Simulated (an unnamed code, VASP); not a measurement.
One calculation of GdSeO, two programs

```xyz
6
Lattice="3.9544 0.0000 0.0000 0.0000 3.9544 0.0000 0.0000 0.0000 6.9094" Properties=species:S:1:pos:R:3 pbc="T T T"
Gd    0.9886    0.9886    1.3097
Gd    2.9658    2.9658    5.5997
Se    0.9886    0.9886    4.3992
Se    2.9658    2.9658    2.5102
O     2.9658    0.9886    0.0000
O     0.9886    2.9658    0.0000
```

Alike in both runs: task relaxation of cell and atoms; functional PBE; k mesh 5 × 5 × 3; collinear spin; Hubbard terms Gd f U = 7.02 eV, J = 0.41 eV.

|  | VASP | unnamed code |
| --- | --- | --- |
| version | VASP 6.6.1 | unnamed code |
| potentials or method | VASP PAW PBE potentials, release 64 (Gd, Se, O) | PAW plane waves |
| plane-wave cutoff (eV) | 600 | 420 |
| occupations | fermi-dirac, width 0.1 eV | fermi-dirac |
| valence electrons in the cell | 60 | 80 |

```csv
,VASP,unnamed code,unnamed code less VASP
"gap on the k mesh at the Fermi level, each at its own relaxed structure (eV)",none,none,-
net moment per atom (μB),2.34,0.00,-2.336
size of the moment on the site where the two differ most (μB),0.04,0.00,-0.041
relaxed volume (Å³/atom),19.73,19.72,-0.012
relaxed length of the cell vector where the two differ most in proportion (Å),6.956,6.953,-0.0031
```

The net moments are unlike, so the other rows may belong to different states. Site moments also hang on the region over which each program counts them. The programs project onto different local orbitals, so the same U acts differently, and such runs can settle in different states. A gap of «none» marks a metal or a gap that the smearing closes. VASP's potentials hold 60 valence electrons a cell and the unnamed code's 80, so a difference there can come from the potentials and not from the codes. The unnamed code's warnings: end state compared, filled band counts differ across k points.

Spin-orbit coupling is off throughout.
